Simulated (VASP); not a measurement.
# B3P2 (P6_3/mmc) in VASP: single point with PBE

Aim: the single point of B3P2 with PBE.

Everything below comes from runs of VASP 6.6.1. Logs are shortened: lines on timing, memory, paths and dates and some standing lists are left out, and cuts for length are marked.

## 1. The cell of the first run

Symmetry: P6_3/mmc, No. 194, hexagonal system. The conventional cell has a = 3.058 Å, b = 3.058 Å, c = 12.881 Å, α = 90.00°, β = 90.00°, γ = 120.00°. B (site symmetry 3m) has 3 B at 1.78 Å and 1 P at 1.92 Å within 2.4 Å. B (site symmetry -6m2) has 6 P at 2.13 Å within 2.8 Å. Within 2.5 Å of P (site symmetry 3m) lie 4 B at 1.92 to 2.13 Å and 1 P at 2.40 Å.

The cell was generated, and may not be a known phase.

## 2. Single point, PBE

File INCAR:

```
PREC = Accurate
ENCUT = 500
EDIFF = 1E-6
ISMEAR = 0
SIGMA = 0.2
LREAL = F
LASPH = T
NELM = 120
ALGO = Normal
ISIF = 2
LWAVE = F
LCHARG = F
GGA = PE
NBANDS = 30
GGA_COMPAT = F
```

File KPOINTS:

```
regular mesh
0
Gamma
  5 5 2
```

File POSCAR:

```
B3P2
1.0
    3.0576347199      0.0000000000      0.0000000000
   -1.5288173600      2.6479893430      0.0000000000
    0.0000000000      0.0000000000     12.8809622265
B P
6 4
Direct
    0.6666666667      0.3333333333     -0.0083219792
    0.3333333333      0.6666666667      1.0083219792
    0.6666666667      0.3333333333      0.5083219792
    0.3333333333      0.6666666667      0.4916780208
    0.0000000000      0.0000000000      0.2500000000
    0.0000000000      0.0000000000      0.7500000000
    0.3333333333      0.6666666667      0.1570006911
    0.6666666667      0.3333333333      0.6570006911
    0.3333333333      0.6666666667      0.3429993089
    0.6666666667      0.3333333333      0.8429993089
```

Potentials or basis: VASP PAW PBE potentials, release 64 (B, P).

On the command line:

```sh
$ cat potpaw_PBE.64/B/POTCAR potpaw_PBE.64/P/POTCAR > POTCAR
$ mpirun -np 1 vasp_std > vasp.out
```

OUTCAR:

```text
PREC = Accurate
   ENCUT = 500
   EDIFF = 1E-6
   ISMEAR = 0
   LREAL = F
   LASPH = T
   NELM = 120
   ISIF = 2
   GGA = PE

 ion  position               nearest neighbor table
   1  0.667  0.333  0.992-   2 1.78   2 1.78   2 1.78  10 1.92
   2  0.333  0.667  0.008-   1 1.78   1 1.78   1 1.78   7 1.92
   3  0.667  0.333  0.508-   4 1.78   4 1.78   4 1.78   8 1.92
   4  0.333  0.667  0.492-   3 1.78   3 1.78   3 1.78   9 1.92
   5  0.000  0.000  0.250-   7 2.13   9 2.13   7 2.13   9 2.13   7 2.13   9 2.13
   6  0.000  0.000  0.750-   8 2.13  10 2.13   8 2.13  10 2.13   8 2.13  10 2.13
   7  0.333  0.667  0.157-   2 1.92   5 2.13   5 2.13   5 2.13   9 2.40
   8  0.667  0.333  0.657-   3 1.92   6 2.13   6 2.13   6 2.13  10 2.40
   9  0.333  0.667  0.343-   4 1.92   5 2.13   5 2.13   5 2.13   7 2.40
  10  0.667  0.333  0.843-   1 1.92   6 2.13   6 2.13   6 2.13   8 2.40

  LATTYP: Found a hexagonal cell.
 ALAT       =     3.0576347199
 C/A-ratio  =     4.2127210758

  Lattice vectors:

 A1 = (   3.0576347199,   0.0000000000,   0.0000000000)
 A2 = (  -1.5288173600,   2.6479893430,   0.0000000000)
 A3 = (   0.0000000000,   0.0000000000,  12.8809622265)

Analysis of symmetry for initial positions (statically):
=====================================================================
 Subroutine PRICEL returns:
 Original cell was already a primitive cell.

 Routine SETGRP: Setting up the symmetry group for a
 hexagonal supercell.

 Subroutine GETGRP returns: Found 24 space group operations
 (whereof 12 operations were pure point group operations)
 out of a pool of 24 trial point group operations.

The static configuration has the point symmetry D_3d.
 The point group associated with its full space group is D_6h.

Analysis of symmetry for dynamics (positions and initial velocities):
=====================================================================
 Subroutine PRICEL returns:
 Original cell was already a primitive cell.

 Routine SETGRP: Setting up the symmetry group for a
 hexagonal supercell.

 Subroutine GETGRP returns: Found 24 space group operations
 (whereof 12 operations were pure point group operations)
 out of a pool of 24 trial point group operations.

The dynamic configuration has the point symmetry D_3d.
 The point group associated with its full space group is D_6h.

 Subroutine INISYM returns: Found 24 space group operations
 (whereof 12 operations are pure point group operations),
 and found     1 'primitive' translations

----------------------------------------------------------------------------------------

                                     Primitive cell

  volume of cell :     104.2918

  direct lattice vectors                    reciprocal lattice vectors
     3.057634720  0.000000000  0.000000000     0.327050185  0.188822512  0.000000000
    -1.528817360  2.647989343  0.000000000     0.000000000  0.377645024  0.000000000
     0.000000000  0.000000000 12.880962226     0.000000000  0.000000000  0.077633952

  length of vectors
     3.057634720  3.057634720 12.880962226     0.377645024  0.377645024  0.077633952

  position of ions in fractional coordinates (direct lattice)
     0.666666667  0.333333333  0.991678021
     0.333333333  0.666666667  0.008321979
     0.666666667  0.333333333  0.508321979
     0.333333333  0.666666667  0.491678021
     0.000000000  0.000000000  0.250000000
     0.000000000  0.000000000  0.750000000
     0.333333333  0.666666667  0.157000691
     0.666666667  0.333333333  0.657000691
     0.333333333  0.666666667  0.342999309
     0.666666667  0.333333333  0.842999309

  ion indices of the primitive-cell ions
   primitive index   ion index
                 1           1
                 2           2
                 3           3
                 4           4
                 5           5
                 6           6
                 7           7
                 8           8
                 9           9
                10          10

----------------------------------------------------------------------------------------

 KPOINTS: regular mesh

Automatic generation of k-mesh.
 Grid dimensions read from file:
 generate k-points for:    5    5    2

 Generating k-lattice:

  Cartesian coordinates                     Fractional coordinates (reciprocal lattice)
     0.065410037  0.037764502  0.000000000     0.200000000  0.000000000  0.000000000
     0.000000000  0.075529005  0.000000000     0.000000000  0.200000000  0.000000000
     0.000000000  0.000000000  0.038816976     0.000000000  0.000000000  0.500000000

  Length of vectors
     0.075529005  0.075529005  0.038816976

  Shift w.r.t. Gamma in fractional coordinates (k-lattice)
     0.000000000  0.000000000  0.000000000

 Subroutine IBZKPT returns following result:
 ===========================================

 Found     10 irreducible k-points:

 Following reciprocal coordinates:
            Coordinates               Weight
  0.000000  0.000000  0.000000      1.000000
  0.200000 -0.000000  0.000000      6.000000
  0.400000 -0.000000  0.000000      6.000000
  0.200000  0.200000  0.000000      6.000000
  0.400000  0.200000  0.000000      6.000000
  0.000000  0.000000  0.500000      1.000000
  0.200000 -0.000000  0.500000      6.000000
  0.400000 -0.000000  0.500000      6.000000
  0.200000  0.200000  0.500000      6.000000
  0.400000  0.200000  0.500000      6.000000
   k-points           NKPTS =     10   k-points in BZ     NKDIM =     10   number of bands    NBANDS=     30
   number of dos      NEDOS =    301   number of ions     NIONS =     10
   total plane-waves  NPLWV =  55296
   dimension x,y,z NGX =    24 NGY =   24 NGZ =   96
   dimension x,y,z NGXF=    48 NGYF=   48 NGZF=  192
   ions per type =               6   4
   NGX,Y,Z   is equivalent  to a cutoff of  13.05, 13.05, 12.39 a.u.
   NGXF,Y,Z  is equivalent  to a cutoff of  26.10, 26.10, 24.78 a.u.
 SYSTEM =  unknown system
   PREC   = accura    normal or accurate (medium, high low for compatibility)
   ISTART =      0    job   : 0-new  1-cont  2-samecut
   ICHARG =      2    charge: 1-file 2-atom 10-const
   ISPIN  =      1    spin polarized calculation?
   LNONCOLLINEAR =      F non collinear calculations
   LSORBIT =      F    spin-orbit coupling
   LASPH  =      T    aspherical Exc in radial PAW
   ENCUT  =  500.0 eV  36.75 Ry    6.06 a.u.   5.57  5.57 23.48*2*pi/ulx,y,z
   NELM   =    120;   NELMIN=  2; NELMDL= -5     # of ELM steps
   EDIFF  = 0.1E-05   stopping-criterion for ELM
   LREAL  =      F    real-space projection
   EDIFFG = 0.1E-04   stopping-criterion for IOM
   NSW    =      0    number of steps for IOM
   IBRION =     -1    ionic relax: 0-MD 1-quasi-New 2-CG
   NFREE  =      0    steps in history (QN), initial steepest desc. (CG)
   ISIF   =      2    stress and relaxation
   ISYM   =      2    0-nonsym 1-usesym 2-fastsym
   POTIM  = 0.5000    time-step for ionic-motion
   TEBEG  =    0.0;   TEEND  =   0.0 temperature during run
   PSTRESS=    0.0 pullay stress
   NELECT =      38.0000    total number of electrons
   NUPDOWN=      -1.0000    fix difference up-down
   EMIN   =  10.00;   EMAX   =-10.00  energy-range for DOS
   EFERMI =   0.00;   METHOD = LEGACY
   ISMEAR =     0;   SIGMA  =   0.20  broadening in eV -4-tet -1-fermi 0-gaus
   EFERMI_NEDOS =   21; number of points for ismear=-14 and -15
   IALGO  =     38    algorithm
   IMIX   =      4    mixing-type and parameters
     AMIX     =   0.40;   BMIX     =  1.00
     AMIX_MAG =   1.60;   BMIX_MAG =  1.00
  volume/ion in A,a.u.               =      10.43        70.38
  Fermi-wavevector in a.u.,A,eV,Ry     =   1.169282  2.209623 18.602167  1.367221
  Thomas-Fermi vector in A             =   2.305757
   LORBIT       =      0    0 simple, 1 ext, 2 COOP (PROOUT), +10 PAW based schemes
   GGA     = PE    functional components
   LHFCALC =     F    Hartree Fock is set to
   AEXX    =    0.0000 exact exchange contribution
   IVDW    =     0    specifies the selected vdW correction
   LEPSILON=     F    determine dielectric tensor
   LRPA    =     F    only Hartree local field effects (RPA)
 non-spin polarized calculation
 Gauss-broadening in eV      SIGMA  =   0.20
  energy-cutoff  :      500.00
  volume of cell :      104.29
 maximum number of plane-waves:      2687
 NGX is ok and might be reduce to    24

 number of electron      37.9999996 magnetization

 Free energy of the ion-electron system (eV)
  ---------------------------------------------------
  ext. energy  EPLUGINS =         0.00000000
  ---------------------------------------------------
  free energy    TOTEN  =       -56.94224837 eV

  energy without entropy =      -56.88577577  energy(sigma->0) =      -56.91401207

 E-fermi :   7.7378     XC(G=0): -11.3550

 val. band max:        7.6860580512   @ k =   0.2000  -0.0000   0.0000
 cond. band min:       7.8400652361   @ k =   0.4000   0.2000   0.5000
 fundamental gap:      0.1540071849
 Fermi energy:         7.7377670043

 k-point     1 :       0.0000    0.0000    0.0000
  band No.  band energies     occupation
      1      -8.6659      2.00000
      2      -8.4954      2.00000
      3      -6.3355      2.00000
      4      -5.2076      2.00000
      5      -4.0365      2.00000
      6      -0.9517      2.00000
[... 22 lines left out ...]
     29      12.5866      0.00000
     30      14.4454      0.00000

 k-point     2 :       0.2000   -0.0000    0.0000
  band No.  band energies     occupation
      1      -7.9729      2.00000
      2      -7.8041      2.00000
      3      -5.6424      2.00000
      4      -4.5029      2.00000
      5      -3.4021      2.00000
      6      -0.2851      2.00000
[... 22 lines left out ...]
     29      14.1138      0.00000
     30      14.2575      0.00000

 k-point     3 :       0.4000   -0.0000    0.0000
  band No.  band energies     occupation
      1      -6.1261      2.00000
      2      -5.9865      2.00000
      3      -3.7473      2.00000
      4      -2.7508      2.00000
      5      -1.7159      2.00000
      6      -1.1299      2.00000
[... 22 lines left out ...]
     29      13.6401      0.00000
     30      13.7179      0.00000

 k-point     4 :       0.2000    0.2000    0.0000
  band No.  band energies     occupation
      1      -6.6685      2.00000
      2      -6.5102      2.00000
      3      -4.3256      2.00000
      4      -3.2153      2.00000
      5      -2.1873      2.00000
      6       0.2789      2.00000
[... 22 lines left out ...]
     29      14.3646      0.00000
     30      14.5037      0.00000

 k-point     5 :       0.4000    0.2000    0.0000
  band No.  band energies     occupation
      1      -5.1067      2.00000
      2      -5.0468      2.00000
      3      -2.5708      2.00000
      4      -2.1226      2.00000
      5      -1.6305      2.00000
      6      -1.6262      2.00000
[... 22 lines left out ...]
     29      13.7889      0.00000
     30      14.8367      0.00000

 k-point     6 :       0.0000    0.0000    0.5000
  band No.  band energies     occupation
      1      -8.5875      2.00000
      2      -8.5875      2.00000
      3      -5.9115      2.00000
      4      -5.9115      2.00000
      5      -2.8568      2.00000
      6      -2.8568      2.00000
[... 22 lines left out ...]
     29      13.4162      0.00000
     30      13.4162      0.00000

 k-point     7 :       0.2000   -0.0000    0.5000
  band No.  band energies     occupation
      1      -7.8952      2.00000
      2      -7.8952      2.00000
      3      -5.2186      2.00000
      4      -5.2186      2.00000
      5      -2.2176      2.00000
      6      -2.2176      2.00000
[... 22 lines left out ...]
     29      14.0434      0.00000
     30      14.0434      0.00000

 k-point     8 :       0.4000   -0.0000    0.5000
  band No.  band energies     occupation
      1      -6.0609      2.00000
      2      -6.0609      2.00000
      3      -3.3726      2.00000
      4      -3.3726      2.00000
      5      -1.1147      2.00000
      6      -1.1147      2.00000
[... 22 lines left out ...]
     29      14.1327      0.00000
     30      14.1327      0.00000

 k-point     9 :       0.2000    0.2000    0.5000
  band No.  band energies     occupation
      1      -6.5953      2.00000
      2      -6.5953      2.00000
      3      -3.9160      2.00000
      4      -3.9160      2.00000
      5      -1.0541      2.00000
      6      -1.0541      2.00000
[... 22 lines left out ...]
     29      14.4649      0.00000
     30      14.4649      0.00000

 k-point    10 :       0.4000    0.2000    0.5000
  band No.  band energies     occupation
      1      -5.0775      2.00000
      2      -5.0775      2.00000
      3      -2.3991      2.00000
      4      -2.3991      2.00000
      5      -1.5395      2.00000
      6      -1.5395      2.00000
[... 22 lines left out ...]
     29      13.7275      0.00000
     30      13.7275      0.00000

------------------------ aborting loop because EDIFF is reached ----------------------------------------

  FORCE on cell =-STRESS in cart. coord.  units (eV):
  Direction    XX          YY          ZZ          XY          YZ          ZX
  --------------------------------------------------------------------------------------
  -------------------------------------------------------------------------------------
  Total       -0.1056879     -0.1056879     -0.1245132      0.0000000     -0.0000000      0.0000000
  in kB       -1.6236242     -1.6236242     -1.9128273      0.0000000     -0.0000000      0.0000000
  external PRESSURE =      -1.7200253 kB  Pullay stress =       0.0000000 kB

 VOLUME and BASIS-vectors are now :
 -----------------------------------------------------------------------------
  energy-cutoff  :      500.00
  volume of cell :      104.29
      direct lattice vectors                 reciprocal lattice vectors
     3.057634720  0.000000000  0.000000000     0.327050185  0.188822512  0.000000000
    -1.528817360  2.647989343  0.000000000     0.000000000  0.377645024  0.000000000
     0.000000000  0.000000000 12.880962226     0.000000000  0.000000000  0.077633952

 POSITION                                       TOTAL-FORCE (eV/Angst)
 -----------------------------------------------------------------------------------
      1.52882      0.88266     12.77377        -0.000000     -0.000000      0.005082
     -0.00000      1.76533      0.10720         0.000000      0.000000     -0.005082
      1.52882      0.88266      6.54768        -0.000000     -0.000000     -0.005082
     -0.00000      1.76533      6.33329         0.000000      0.000000      0.005082
      0.00000      0.00000      3.22024        -0.000000      0.000000     -0.000000
      0.00000      0.00000      9.66072        -0.000000     -0.000000     -0.000000
     -0.00000      1.76533      2.02232         0.000000      0.000000      0.038385
      1.52882      0.88266      8.46280        -0.000000      0.000000      0.038385
     -0.00000      1.76533      4.41816         0.000000      0.000000     -0.038385
      1.52882      0.88266     10.85864         0.000000      0.000000     -0.038385
 -----------------------------------------------------------------------------------
    total drift:                               -0.000000      0.000000     -0.000000

  FREE ENERGIE OF THE ION-ELECTRON SYSTEM (eV)
  ---------------------------------------------------
  free  energy   TOTEN  =       -56.9422483723 eV

  energy  without entropy=      -56.8857757731  energy(sigma->0) =      -56.91401207
```

Wall time 24 s (1 thread of Intel Xeon (Emerald Rapids), shared host); peak memory 0.22 GiB.

What came out:

```
Free energy            : -56.9422 eV
Pressure               : -0.2 GPa
Largest force          : 0.038 eV/Å
Band gap on the k mesh : zero (bands 19 and 20 overlap by 4.26 eV)
```

Forces on the atoms (eV/Å):
```
B    0.000  0.000  0.005
B    0.000  0.000 -0.005
B    0.000  0.000 -0.005
B    0.000  0.000  0.005
B    0.000  0.000  0.000
B    0.000  0.000  0.000
P    0.000  0.000  0.038
P    0.000  0.000  0.038
P    0.000  0.000 -0.038
P    0.000  0.000 -0.038
```

Levels at points of the mesh, in eV from the Fermi level:
```
           k point  band 15  band 16  band 17  band 18  band 19  band 20  band 21  band 22  band 23  band 24
(0.00, 0.00, 0.00)     0.27     0.77     0.77     1.24     2.94     2.94     3.30     3.80     3.80     3.82
(0.00, 0.00, 0.50)     0.51     0.51     0.51     0.51     3.35     3.35     3.35     3.35     3.73     3.73
```

Caveat: the k points lie up to 0.47 Å⁻¹ apart, too coarse for converged energies and pressures of a metal.

The gap in the log of VASP goes by the Fermi energy; the results here count the filled bands.